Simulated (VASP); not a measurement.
The system is RuBrF, a slab with vacuum.

```xyz
3
Lattice="3.4432 0.0000 0.0000 -1.7216 2.9819 0.0000 0.0000 0.0000 29.7194" Properties=species:S:1:pos:R:3 pbc="T T T"
Ru    0.0000    1.9879    8.9687
F     1.7216    0.9940   10.3446
Br    1.7216    0.9940    7.6867
```

Base run:

```yaml
Program: VASP 6.6.1
Functional: r2SCAN
Potentials_or_basis: VASP PAW PBE potentials, release 64 (Ru_pv, F, Br)
Cutoff: 520 eV
k_mesh: 12 × 12 × 1
Occupations: gaussian, width 0.01 eV
Spin: no spin polarisation
```

Its results: band gap on the k mesh 0.89 eV (least direct gap 1.03 eV); largest force 0.038 eV/Å.

Problem. The run is repeated on the same cell with these changes: functional from r2SCAN to PBE. What comes out?

Solution. Band gap on the k mesh 0.60 eV (least direct gap 0.72 eV); largest force 0.233 eV/Å.

Caveats: the PAW data sets were made with another functional, which shifts forces and pressure a little (at least some runs).

A k mesh can miss the band edges.

Wall times with 3 atoms in the input: PBE single point, 2.7 min; r2SCAN single point, 9.1 min. They ran on one MPI rank of Intel Xeon 6975P-C (Granite Rapids). Launch command: `mpirun -np 1 vasp_std > vasp.out`. This isn't a like-for-like benchmark. The hosts were shared with other jobs.
